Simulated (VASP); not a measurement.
Set up this calculation in VASP 6.6.1, as the native input.

```
Task                   : relaxation of cell and atoms
Functional             : LDA
Potentials or basis    : VASP PAW LDA potentials, release 64 (Sc_sv, Al)
Cutoff                 : 600 eV
k mesh                 : 14 × 14 × 14
Occupations            : gaussian, width 0.1 eV
Spin                   : no spin polarisation
Dipole correction      : no
Further INCAR settings : ALGO = Fast; EDIFF = 1e-06; IBRION = 2; EDIFFG = -0.005; NSW = 100; ISIF = 3
```

The structure of ScAl3 lies in POSCAR:

```
ScAl3
1.0
   -2.0127950000      2.0127950000      4.4231960000
    2.0127950000     -2.0127950000      4.4231960000
    2.0127950000      2.0127950000     -4.4231960000
Sc Al
1 3
Direct
    0.0000000000      0.0000000000      0.0000000000
    0.7500000000      0.2500000000      0.5000000000
    0.2500000000      0.7500000000      0.5000000000
    0.5000000000      0.5000000000      0.0000000000
```

One way to write it, as run:

INCAR

```
SYSTEM = ScAl3
PREC = Accurate
ENCUT = 600
EDIFF = 1E-6
ISMEAR = 0
SIGMA = 0.1
LREAL = .FALSE.
LASPH = .TRUE.
NELM = 80
ALGO = Fast
ISIF = 3
LWAVE = .FALSE.
LCHARG = .FALSE.
GGA = CA
IBRION = 2
NSW = 100
EDIFFG = -0.005
```

KPOINTS

```
regular mesh
0
G
  14 14 14
  0 0 0
```

Potentials or basis: VASP PAW LDA potentials, release 64 (Sc_sv, Al).

Run with:

```sh
$ cat potpaw_LDA.64/Sc_sv/POTCAR potpaw_LDA.64/Al/POTCAR > POTCAR
$ mpirun -np 1 vasp_std > vasp.out
```

It gave:

The relaxed volume is 16.96 Å³/atom, the relaxed cell is a = 5.159 Å, b = 5.159 Å, c = 5.159 Å, α = 134.90°, β = 134.90°, γ = 65.68° and the space group after relaxing (to 0.1 Å) is I4/mmm (No. 139). The energy gained by relaxing is 14.4 meV/atom, the ionic steps are 8 and the pressure after relaxing is 0.0 GPa. The band gap on the k mesh is zero (bands 10 and 11 overlap by 2.15 eV).

Wall time 43 min on 1 thread of Oxide Virtual Turin-like Processor, on a shared host, peak memory 0.42 GiB.
